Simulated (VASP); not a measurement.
Runs of VASP 6.6.1 on AcSe. The structure is that of space group Fm-3m (No. 225), or close to it. The cells are those of the table. 

```csv
cell,gap on the mesh (eV),pressure (GPa)
"a = 4.405 Å, angles 60.0°, 2 atoms",none,2.9
"a = 4.567 Å, angles 60.0°, 2 atoms",none,-3.5
"a = 4.435 Å, angles 60.0°, 2 atoms",none,1.4
"a = 4.494 Å, angles 60.0°, 2 atoms",none,(b)
"a = 4.472 Å, angles 60.0°, 2 atoms",none,-0.3
"a = 4.549 Å, angles 60.0°, 2 atoms",none,(a)
"a = 4.465 Å, angles 60.0°, 2 atoms",none,0.0
"a = 4.524 Å, angles 60.0°, 2 atoms",none,-2.2
```

Alike in all rows: task single point; level PBE; potentials or basis VASP PAW PBE potentials, release 64 (Ac, Se); no spin polarisation; k mesh 10 × 10 × 10; cutoff (eV) 500; smearing gaussian 0.05 eV.

**Question.** Fill in the values left out.

**Answer.** (a) -2.9; (b) -1.2.

Caveats: spin-orbit coupling is left out, which moves the levels of the heavy elements; an odd number of electrons without spin polarisation forces a metal; a magnetic or distorted state may lie lower; the cell stands under tension (at least some runs).

A k mesh can miss the band edges, and the runs leave out spin-orbit coupling on Ac, Se.

A gap of «none» marks levels without a gap at the run's occupations.

Time and hardware: 8 timed runs behind this (PBE single point; inputs of 2 atoms) needed 34 to 57 s of wall time each (median 51 s), on one MPI rank of Intel Xeon 8259CL. Launch command: `mpirun -np 1 vasp_std > vasp.out`. The hosts were shared with other jobs.
